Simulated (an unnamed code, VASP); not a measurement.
**Ru in VASP and in the unnamed code**

```
Ru
1.0
     2.70359    0.00000    0.00000
    -1.35180    2.34138    0.00000
     0.00000    0.00000    4.26210
Ru
2
Cartesian
  0.0000 0.0000 0.0000
  0.0000 1.5609 2.1310
```

Alike in both runs: functional r2SCAN; k mesh 23 × 23 × 13; no spin polarisation.

The unnamed code relaxed the structure, and its values are those at the end. VASP's run is a single point on that final structure, the one shown.

|  | VASP | unnamed code |
| --- | --- | --- |
| version | VASP 6.6.1 | unnamed code |
| potentials or method | VASP PAW PBE potentials, release 64 (Ru_pv) | plane-wave PAW, scalar-relativistic |
| plane-wave cutoff (eV) | 550 | 500 |
| occupations | methfessel-paxton of order 1, width 0.1 eV | cold, width 0.1 eV |
| valence electrons in the cell | 28 | 32 |

|  | VASP | unnamed code | unnamed code less VASP |
| --- | --- | --- | --- |
| pressure (GPa) | 1.5 | 0.0 | -1.53 |

VASP's potentials were made for PBE, not for r2SCAN. VASP's potentials hold 28 valence electrons a cell and the unnamed code's 32, so a difference there can come from the potentials and not from the codes.

Cost of the runs:

|  | VASP | unnamed code |
| --- | --- | --- |
| wall time | not given | 63 s |
| run on | 1 core | 2 threads |
| processor | virtual AMD Turin | Intel Xeon at 2.3 GHz |
| launch command | `mpirun -np 1 vasp_std > vasp.out` | `dft run input.yaml --threads 2 --pin off --max-ram 4096MiB --backend cpu --events-out ev --progress --plain --runs-dir out` |

Each run was timed once on a host shared with other jobs, which can slow it. The unnamed code's time covers its whole relaxation, of 4 steps. The unnamed code was a development build.
